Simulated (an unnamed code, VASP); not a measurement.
This is a calculation of FeO for the unnamed code.

File input.yaml:

```yaml
crystal:
  lattice:
    - [-1.602103413, 1.602103413, 2.08339225]
    - [1.602103413, -1.602103413, 2.08339225]
    - [1.602103413, 1.602103413, -2.08339225]
  atoms:
    - { symbol: Fe, position: [0.0, 0.0, 0.0], spin: 0.8 }
    - { symbol: O, position: [0.5, 0.5, 0.0] }
hamiltonian:
  xc: pbesol
  pseudopotentials: { kind: paw }
magnetization:
  spin_polarized: true
  initial_magnetization: 0.8
  spin_locking: { lock_magnetization: hard }
kpoints:
  mp_grid: { grid: [10, 10, 10] }
scf:
  occupations: { method: fermi_dirac, width: 0.05 }
  lower_state_search: "off"
output:
  forces: true
  stress: true
  eigenvalues: true
```

Potentials or basis: unnamed-code PAW.

Run with:

```bash
$ dft run input.yaml --threads 2 --pin off --max-ram 5632MiB --backend cpu --events-out ev --progress --plain --runs-dir out
```

Question: Translate it to VASP 6.6.1. Potentials there: VASP PAW PBE potentials, release 64 (Fe_sv, O).

Answer: As run (the cutoff follows the program's own potentials):

Contents of INCAR:

```
PREC = Accurate ; ENCUT = 700
EDIFF = 1E-6 ; ISMEAR = -1
SIGMA = 0.05 ; LREAL = False
LASPH = True ; NELM = 200
ALGO = Normal ; ISIF = 2
LWAVE = False ; LCHARG = False
ISPIN = 2 ; MAGMOM = 0.8 0
LORBIT = 11 ; NUPDOWN = 0.8
LMAXMIX = 4 ; GGA = PS
NBANDS = 22 ; GGA_COMPAT = False
```

KPOINTS

```
Automatic mesh
0
Gamma
  10 10 10
```

POSCAR

```
FeO
1.0
   -1.6021034130      1.6021034130      2.0833922500
    1.6021034130     -1.6021034130      2.0833922500
    1.6021034130      1.6021034130     -2.0833922500
Fe O
1 1
Direct
    0.0000000000      0.0000000000      0.0000000000
    0.5000000000      0.5000000000      0.0000000000
```

Potentials or basis: VASP PAW PBE potentials, release 64 (Fe_sv, O).

Command:

```bash
$ cat potpaw_PBE.64/Fe_sv/POTCAR potpaw_PBE.64/O/POTCAR > POTCAR
$ mpirun -np 1 vasp_std > vasp.out
```

Both were run:

|  | VASP | unnamed code | unnamed code less VASP |
| --- | --- | --- | --- |
| net moment per atom (μB) | 0.40 | 0.40 | 0.000 |
| size of the moment on the site where the two differ most (μB) | 0.76 | 0.74 | -0.016 |

VASP's potentials were made for PBE, not for PBEsol. Site moments also hang on the region over which each program counts them. The functional is the same, so the differences come from potentials, cutoffs and numerics.

Run times:

- unnamed code: 6 s of wall time on 2 threads of an Arm Neoverse V1, started by `dft run input.yaml --threads 2 --pin off --max-ram 5632MiB --backend cpu --events-out ev --progress --plain --runs-dir out`.

Each time is that of a single run on a host shared with other jobs, which can slow it. A run may also have computed things that aren't shown. The unnamed code was a development build. These times show the scale of the cost.
